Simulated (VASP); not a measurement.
# V (Fm-3m) in VASP: further runs

The runs below take V through electric field gradients, with PBE.

Program: VASP 6.6.1. These are calculated values, not measurements. Logs are shortened: lines on timing, memory, paths and dates and some standing lists are left out, and cuts for length are marked.

**1. The cell of the first run**

The structure is cubic, space group Fm-3m (No. 225). The conventional cell has a = 3.785 Å, b = 3.785 Å, c = 3.785 Å, α = 90.00°, β = 90.00°, γ = 90.00°. Within 3.5 Å of V (site symmetry m-3m) lie 12 V at 2.68 Å.

This isn't the form of V at room conditions, which is bcc.

**2. Electric field gradients, PBE, collinear spin, ferromagnetic start (13.55 Å³/atom)**

Contents of INCAR:

```
SYSTEM = V
PREC = Accurate
ENCUT = 520
EDIFF = 1E-8
ISMEAR = -1
SIGMA = 0.05
LREAL = .FALSE.
LASPH = .TRUE.
NELM = 150
ALGO = Normal
ISIF = 2
LWAVE = .FALSE.
LCHARG = .FALSE.
ISPIN = 2
MAGMOM = 1.5
LORBIT = 11
LMAXMIX = 4
GGA = PE
LEFG = .TRUE.
NBANDS = 16
```

Contents of KPOINTS:

```
regular mesh
0
G
  19 19 19
  0 0 0
```

Contents of POSCAR:

```
V
1.0
    0.0000000000      1.8922515608      1.8922515608
    1.8922515608      0.0000000000      1.8922515608
    1.8922515608      1.8922515608      0.0000000000
V
1
Direct
    0.0000000000      0.0000000000      0.0000000000
```

Potentials or basis: VASP PAW PBE potentials, release 64 (V_sv).

The run is started by

```bash
> cat potpaw_PBE.64/V_sv/POTCAR > POTCAR
> mpirun -np 1 vasp_std > vasp.out
```

OUTCAR:

```text
SYSTEM = V
   PREC = Accurate
   ENCUT = 520
   EDIFF = 1E-8
   ISMEAR = -1
   LREAL = .FALSE.
   LASPH = .TRUE.
   NELM = 150
   ISIF = 2
   ISPIN = 2
   LORBIT = 11
   GGA = PE

 ion  position               nearest neighbor table
   1  0.000  0.000  0.000-

  LATTYP: Found a face centered cubic cell.
 ALAT       =     3.7845031216

  Lattice vectors:

 A1 = (   0.0000000000,   1.8922515608,   1.8922515608)
 A2 = (   1.8922515608,   0.0000000000,   1.8922515608)
 A3 = (   1.8922515608,   1.8922515608,   0.0000000000)

Analysis of symmetry for initial positions (statically):
=====================================================================
 Subroutine PRICEL returns:
 Original cell was already a primitive cell.

 Routine SETGRP: Setting up the symmetry group for a
 face centered cubic supercell.

 Subroutine GETGRP returns: Found 48 space group operations
 (whereof 48 operations were pure point group operations)
 out of a pool of 48 trial point group operations.

The static configuration has the point symmetry O_h .

Analysis of symmetry for dynamics (positions and initial velocities):
=====================================================================
 Subroutine PRICEL returns:
 Original cell was already a primitive cell.

 Routine SETGRP: Setting up the symmetry group for a
 face centered cubic supercell.

 Subroutine GETGRP returns: Found 48 space group operations
 (whereof 48 operations were pure point group operations)
 out of a pool of 48 trial point group operations.

The dynamic configuration has the point symmetry O_h .

Analysis of structural, dynamic, and magnetic symmetry:
=====================================================================
 Subroutine PRICEL returns:
 Original cell was already a primitive cell.

 Routine SETGRP: Setting up the symmetry group for a
 face centered cubic supercell.

 Subroutine GETGRP returns: Found 48 space group operations
 (whereof 48 operations were pure point group operations)
 out of a pool of 48 trial point group operations.

The overall configuration has the point symmetry O_h .

 Subroutine INISYM returns: Found 48 space group operations
 (whereof 48 operations are pure point group operations),
 and found     1 'primitive' translations

----------------------------------------------------------------------------------------

                                     Primitive cell

  volume of cell :      13.5509

  direct lattice vectors                    reciprocal lattice vectors
     0.000000000  1.892251561  1.892251561    -0.264235480  0.264235480  0.264235480
     1.892251561  0.000000000  1.892251561     0.264235480 -0.264235480  0.264235480
     1.892251561  1.892251561  0.000000000     0.264235480  0.264235480 -0.264235480

  length of vectors
     2.676047821  2.676047821  2.676047821     0.457669277  0.457669277  0.457669277

  position of ions in fractional coordinates (direct lattice)
     0.000000000  0.000000000  0.000000000

  ion indices of the primitive-cell ions
   primitive index   ion index
                 1           1

----------------------------------------------------------------------------------------

 KPOINTS: regular mesh

Automatic generation of k-mesh.
 Grid dimensions read from file:
 generate k-points for:   19   19   19

 Generating k-lattice:

  Cartesian coordinates                     Fractional coordinates (reciprocal lattice)
    -0.013907131  0.013907131  0.013907131     0.052631579  0.000000000  0.000000000
     0.013907131 -0.013907131  0.013907131     0.000000000  0.052631579  0.000000000
     0.013907131  0.013907131 -0.013907131     0.000000000  0.000000000  0.052631579

  Length of vectors
     0.024087857  0.024087857  0.024087857

  Shift w.r.t. Gamma in fractional coordinates (k-lattice)
     0.000000000  0.000000000  0.000000000
[... 38 lines left out ...]
   ions per type =               1
   NGX,Y,Z   is equivalent  to a cutoff of  12.42, 12.42, 12.42 a.u.
   NGXF,Y,Z  is equivalent  to a cutoff of  24.85, 24.85, 24.85 a.u.
 SYSTEM =  V
   PREC   = accura    normal or accurate (medium, high low for compatibility)
   ISTART =      0    job   : 0-new  1-cont  2-samecut
   ICHARG =      2    charge: 1-file 2-atom 10-const
   ISPIN  =      2    spin polarized calculation?
   LNONCOLLINEAR =      F non collinear calculations
   LSORBIT =      F    spin-orbit coupling
   LASPH  =      T    aspherical Exc in radial PAW
   ENCUT  =  520.0 eV  38.22 Ry    6.18 a.u.   4.98  4.98  4.98*2*pi/ulx,y,z
   NELM   =    150;   NELMIN=  2; NELMDL= -5     # of ELM steps
   EDIFF  = 0.1E-07   stopping-criterion for ELM
   LREAL  =      F    real-space projection
   EDIFFG = 0.1E-06   stopping-criterion for IOM
   NSW    =      0    number of steps for IOM
   IBRION =     -1    ionic relax: 0-MD 1-quasi-New 2-CG
   NFREE  =      0    steps in history (QN), initial steepest desc. (CG)
   ISIF   =      2    stress and relaxation
   ISYM   =      2    0-nonsym 1-usesym 2-fastsym
   POTIM  = 0.5000    time-step for ionic-motion
   TEBEG  =    0.0;   TEEND  =   0.0 temperature during run
   PSTRESS=    0.0 pullay stress
   NELECT =      13.0000    total number of electrons
   NUPDOWN=      -1.0000    fix difference up-down
   EMIN   =  10.00;   EMAX   =-10.00  energy-range for DOS
   EFERMI =   0.00;   METHOD = LEGACY
   ISMEAR =    -1;   SIGMA  =   0.05  broadening in eV -4-tet -1-fermi 0-gaus
   EFERMI_NEDOS =   21; number of points for ismear=-14 and -15
   IALGO  =     38    algorithm
   IMIX   =      4    mixing-type and parameters
     AMIX     =   0.40;   BMIX     =  1.00
     AMIX_MAG =   1.60;   BMIX_MAG =  1.00
  volume/ion in A,a.u.               =      13.55        91.45
  Fermi-wavevector in a.u.,A,eV,Ry     =   1.614608  3.051167 35.469827  2.606959
  Thomas-Fermi vector in A             =   2.709489
   LORBIT       =     11    0 simple, 1 ext, 2 COOP (PROOUT), +10 PAW based schemes
   GGA     = PE    functional components
   LHFCALC =     F    Hartree Fock is set to
   AEXX    =    0.0000 exact exchange contribution
   IVDW    =     0    specifies the selected vdW correction
   LEPSILON=     F    determine dielectric tensor
   LRPA    =     F    only Hartree local field effects (RPA)
 spin polarized calculation
  energy-cutoff  :      520.00
  volume of cell :       13.55
 maximum number of plane-waves:       376
   NGX =  9   NGY =  9   NGZ =  9

 number of electron      13.0000008 magnetization       0.0002041

 number of electron      13.0000008 magnetization      -0.0000196

 Free energy of the ion-electron system (eV)
  ---------------------------------------------------
  ext. energy  EPLUGINS =         0.00000000
  ---------------------------------------------------
  free energy    TOTEN  =        -8.75113553 eV

  energy without entropy =       -8.73732131  energy(sigma->0) =       -8.74422842

 E-fermi :   9.9542     XC(G=0): -12.8748

 val. band max:        9.9510945957   @ k =  -0.4211   0.3684   0.1053
 cond. band min:       9.9563425120   @ k =  -0.0526   0.0526   0.0000
 fundamental gap:      0.0052479163
 Fermi energy:         9.9542152000

 spin component 1

 k-point     1 :       0.0000    0.0000    0.0000
  band No.  band energies     occupation
      1     -54.0998      1.00000
      2     -27.4180      1.00000
      3     -27.4180      1.00000
      4     -27.4180      1.00000
      5       3.0615      1.00000
      6      10.1157      0.03806
[... 435 lines left out ...]
      5       5.5672      1.00000
      6       9.2995      1.00000
[... 8 lines left out ...]
     15      35.8590      0.00000
     16      35.9717      0.00000

 [... further k-points ...]

 spin component 2

 k-point     1 :       0.0000    0.0000    0.0000
  band No.  band energies     occupation
      1     -54.0998      1.00000
      2     -27.4180      1.00000
      3     -27.4180      1.00000
      4     -27.4180      1.00000
      5       3.0615      1.00000
      6      10.1157      0.03807
[... 435 lines left out ...]
      5       5.5672      1.00000
      6       9.2995      1.00000
[... 8 lines left out ...]
     15      35.8590      0.00000
     16      35.9716      0.00000

 [... further k-points ...]
[... 5 lines left out ...]
  --------------------------------------------------------------------------------------
  -------------------------------------------------------------------------------------
  Total        0.4196407      0.4196407      0.4196407      0.0000000     -0.0000000      0.0000000
  in kB       49.6159847     49.6159847     49.6159847      0.0000000     -0.0000000      0.0000000
  external PRESSURE =      49.6159847 kB  Pullay stress =       0.0000000 kB

 VOLUME and BASIS-vectors are now :
 -----------------------------------------------------------------------------
  energy-cutoff  :      520.00
  volume of cell :       13.55
      direct lattice vectors                 reciprocal lattice vectors
     0.000000000  1.892251561  1.892251561    -0.264235480  0.264235480  0.264235480
     1.892251561  0.000000000  1.892251561     0.264235480 -0.264235480  0.264235480
     1.892251561  1.892251561  0.000000000     0.264235480  0.264235480 -0.264235480

 POSITION                                       TOTAL-FORCE (eV/Angst)
 -----------------------------------------------------------------------------------
      0.00000      0.00000      0.00000         0.000000      0.000000      0.000000
 -----------------------------------------------------------------------------------
    total drift:                                0.000000      0.000000     -0.000000

  FREE ENERGIE OF THE ION-ELECTRON SYSTEM (eV)
  ---------------------------------------------------
  free  energy   TOTEN  =        -8.7511355328 eV

  energy  without entropy=       -8.7373213129  energy(sigma->0) =       -8.74422842

 Electric field gradients (V/A^2)
---------------------------------------------------------------------
 ion       V_xx      V_yy      V_zz      V_xy      V_xz      V_yz
---------------------------------------------------------------------
   1       0.000     0.000     0.000     0.001     0.001     0.001
---------------------------------------------------------------------

 Electric field gradients after diagonalization (V/A^2)
 (convention: |V_zz| > |V_xx| > |V_yy|)
----------------------------------------------------------------------
 ion       V_xx      V_yy      V_zz     asymmetry (V_yy - V_xx)/ V_zz
----------------------------------------------------------------------
   1      -0.001    -0.001     0.003       0.000
----------------------------------------------------------------------

           NMR quadrupolar parameters

 Cq : quadrupolar parameter    Cq=e*Q*V_zz/h
 eta: asymmetry parameters     (V_yy - V_xx)/ V_zz
 Q  : nuclear electric quadrupole moment in mb (millibarn)
----------------------------------------------------------------------
 ion       Cq(MHz)       eta       Q (mb)
----------------------------------------------------------------------
   1       0.000       0.000       1.000
----------------------------------------------------------------------

 total charge

# of ion       s       p       d       tot
------------------------------------------
    1        2.349   6.233   3.050  11.632

 magnetization (x)

# of ion       s       p       d       tot
------------------------------------------
    1       -0.000  -0.000  -0.000  -0.000
```

Wall time 73 s (1 thread of Intel Xeon Platinum 8259CL at 2.50GHz (Skylake/Cascade Lake), shared host); peak memory 0.19 GiB.

Results:

* Free energy: -8.7511 eV
* Pressure: 5.0 GPa
* Net moment: 0.00 μB per cell
* Largest electric field gradient by atom: under 0.05 V/Å² on every atom
* Valence electrons inside the program's atomic spheres: V 11.63

Caveat: the cell stands under pressure; the moments typed at the start vanished in this run.

**3. Electric field gradients, PBE, collinear spin, ferromagnetic start**

This run uses another cell than the first one, of 13.90 Å³/atom.

Contents of INCAR:

```
PREC = Accurate
ENCUT = 520
EDIFF = 1E-8
ISMEAR = -1
SIGMA = 0.05
LREAL = False
LASPH = True
NELM = 150
ALGO = Normal
ISIF = 2
LWAVE = False
LCHARG = False
ISPIN = 2
MAGMOM = 1.5
LORBIT = 11
LMAXMIX = 4
GGA = PE
LEFG = True
NBANDS = 16
```

Contents of KPOINTS:

```
Automatic mesh
0
Gamma
  19 19 19
```

Contents of POSCAR:

```
V
1.0
    0.0000000000      1.9082883556      1.9082883556
    1.9082883556      0.0000000000      1.9082883556
    1.9082883556      1.9082883556      0.0000000000
V
1
Direct
    0.0000000000      0.0000000000      0.0000000000
```

Potentials or basis: VASP PAW PBE potentials, release 64 (V_sv).

The run is started by

```bash
> cat potpaw_PBE.64/V_sv/POTCAR > POTCAR
> mpirun -np 1 vasp_std > vasp.out
```

OUTCAR:

```text
PREC = Accurate
   ENCUT = 520
   EDIFF = 1E-8
   ISMEAR = -1
   LREAL = False
   LASPH = True
   NELM = 150
   ISIF = 2
   ISPIN = 2
   LORBIT = 11
   GGA = PE

 ion  position               nearest neighbor table
   1  0.000  0.000  0.000-

  LATTYP: Found a face centered cubic cell.
 ALAT       =     3.8165767112

  Lattice vectors:

 A1 = (   0.0000000000,   1.9082883556,   1.9082883556)
 A2 = (   1.9082883556,   0.0000000000,   1.9082883556)
 A3 = (   1.9082883556,   1.9082883556,   0.0000000000)

Analysis of symmetry for initial positions (statically):
=====================================================================
 Subroutine PRICEL returns:
 Original cell was already a primitive cell.

 Routine SETGRP: Setting up the symmetry group for a
 face centered cubic supercell.

 Subroutine GETGRP returns: Found 48 space group operations
 (whereof 48 operations were pure point group operations)
 out of a pool of 48 trial point group operations.

The static configuration has the point symmetry O_h .

Analysis of symmetry for dynamics (positions and initial velocities):
=====================================================================
 Subroutine PRICEL returns:
 Original cell was already a primitive cell.

 Routine SETGRP: Setting up the symmetry group for a
 face centered cubic supercell.

 Subroutine GETGRP returns: Found 48 space group operations
 (whereof 48 operations were pure point group operations)
 out of a pool of 48 trial point group operations.

[... 632 lines left out ...]
      1     -54.4444      1.00000
      2     -27.8004      1.00000
      3     -27.8004      1.00000
      4     -27.8004      1.00000
      5       2.8075      1.00000
      6       9.7972      0.03539
[... 435 lines left out ...]
      5       5.2780      1.00000
      6       8.9958      1.00000
[... 8 lines left out ...]
     15      35.1615      0.00000
     16      35.2016      0.00000

 [... further k-points ...]

------------------------ aborting loop because EDIFF is reached ----------------------------------------

  FORCE on cell =-STRESS in cart. coord.  units (eV):
  Direction    XX          YY          ZZ          XY          YZ          ZX
  --------------------------------------------------------------------------------------
  -------------------------------------------------------------------------------------
  Total        0.0210608      0.0210608      0.0210608     -0.0000000      0.0000000      0.0000000
  in kB        2.4278572      2.4278572      2.4278572     -0.0000000      0.0000000      0.0000000
  external PRESSURE =       2.4278572 kB  Pullay stress =       0.0000000 kB

 VOLUME and BASIS-vectors are now :
 -----------------------------------------------------------------------------
  energy-cutoff  :      520.00
  volume of cell :       13.90
      direct lattice vectors                 reciprocal lattice vectors
     0.000000000  1.908288356  1.908288356    -0.262014909  0.262014909  0.262014909
     1.908288356  0.000000000  1.908288356     0.262014909 -0.262014909  0.262014909
     1.908288356  1.908288356  0.000000000     0.262014909  0.262014909 -0.262014909

 POSITION                                       TOTAL-FORCE (eV/Angst)
 -----------------------------------------------------------------------------------
      0.00000      0.00000      0.00000        -0.000000      0.000000     -0.000000
 -----------------------------------------------------------------------------------
    total drift:                                0.000000      0.000000      0.000000

  FREE ENERGIE OF THE ION-ELECTRON SYSTEM (eV)
  ---------------------------------------------------
  free  energy   TOTEN  =        -8.7568217542 eV

  energy  without entropy=       -8.7427248127  energy(sigma->0) =       -8.74977328

 Electric field gradients (V/A^2)
---------------------------------------------------------------------
 ion       V_xx      V_yy      V_zz      V_xy      V_xz      V_yz
---------------------------------------------------------------------
   1       0.000     0.000    -0.000     0.002     0.002     0.002
---------------------------------------------------------------------

 Electric field gradients after diagonalization (V/A^2)
 (convention: |V_zz| > |V_xx| > |V_yy|)
----------------------------------------------------------------------
 ion       V_xx      V_yy      V_zz     asymmetry (V_yy - V_xx)/ V_zz
----------------------------------------------------------------------
   1      -0.002    -0.002     0.003       0.000
----------------------------------------------------------------------

           NMR quadrupolar parameters

 Cq : quadrupolar parameter    Cq=e*Q*V_zz/h
 eta: asymmetry parameters     (V_yy - V_xx)/ V_zz
 Q  : nuclear electric quadrupole moment in mb (millibarn)
----------------------------------------------------------------------
 ion       Cq(MHz)       eta       Q (mb)
----------------------------------------------------------------------
   1       0.000       0.000       1.000
----------------------------------------------------------------------

 total charge

# of ion       s       p       d       tot
------------------------------------------
    1        2.341   6.225   3.024  11.590

 magnetization (x)

# of ion       s       p       d       tot
------------------------------------------
    1        0.000   0.000   0.000   0.000
```

Run time: 68 s. Hardware: 1 thread of Intel Xeon Platinum 8259CL at 2.50GHz (Skylake/Cascade Lake), shared host; peak memory 0.18 GiB.

What came out:

```yaml
Free_energy: -8.7568 eV
Pressure: 0.2 GPa
Net_moment: 0.00 μB per cell
Largest_electric_field_gradient_by_atom: under 0.05 V/Å² on every atom
Valence_electrons_inside_the_program's_atomic_spheres: V 11.59
```

Caveat: the moments typed at the start vanished in this run.

(Continued in part 2 of 2.)
